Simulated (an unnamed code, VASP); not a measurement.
Two plane-wave programs on Ta2F

```xyz
3
Lattice="2.7609 0.0000 0.0000 0.0000 2.7609 0.0000 0.0000 0.0000 6.9742" Properties=species:S:1:pos:R:3 pbc="T T T"
Ta    0.0000    0.0000    2.0892
Ta    0.0000    0.0000    4.8851
F     0.0000    0.0000    0.0000
```

Alike in both runs: functional PBE; k mesh 16 × 16 × 8; occupations gaussian, width 0.1 eV; no spin polarisation.

The unnamed code relaxed the structure, and its values are those at the end. VASP's run is a single point on that final structure, the one shown.

|  | VASP | unnamed code |
| --- | --- | --- |
| version | VASP 6.6.1 | unnamed code |
| potentials or method | VASP PAW PBE potentials, release 64 (Ta_pv, F) | scalar-relativistic, plane waves, PAW |
| plane-wave cutoff (eV) | 520 | 420 |
| valence electrons in the cell | 29 | 33 |

```csv
,VASP,unnamed code,unnamed code less VASP
gap on the k mesh at the Fermi level (eV),none,none,-
pressure (GPa),0.0,0.0,-0.05
rms of the force components (eV/Å),0.016,0.001,-0.0149
```

A gap of «none» marks a metal or a gap that the smearing closes. With one functional, cell and mesh, what is left measures potentials, basis and numerics. VASP's potentials hold 29 valence electrons a cell and the unnamed code's 33, so a difference there can come from the potentials and not from the codes.

Neither program's run includes spin-orbit coupling.

How long it took:

|  | unnamed code | VASP |
| --- | --- | --- |
| wall time | 37 s | not given |
| run on | 1 thread | 1 core |
| processor | Intel Xeon Platinum 8488C (Sapphire Rapids) | Intel Xeon 6975P-C (Granite Rapids) |
| launch command | `dft run input.yaml --threads 1 --pin off --max-ram 2560MiB --backend cpu --events-out ev --progress --plain --runs-dir out` | `mpirun -np 1 vasp_std > vasp.out` |

Each time is that of a single run on a host shared with other jobs, which can slow it. The unnamed code's time covers its whole relaxation, of 4 steps. The unnamed code was a development build.
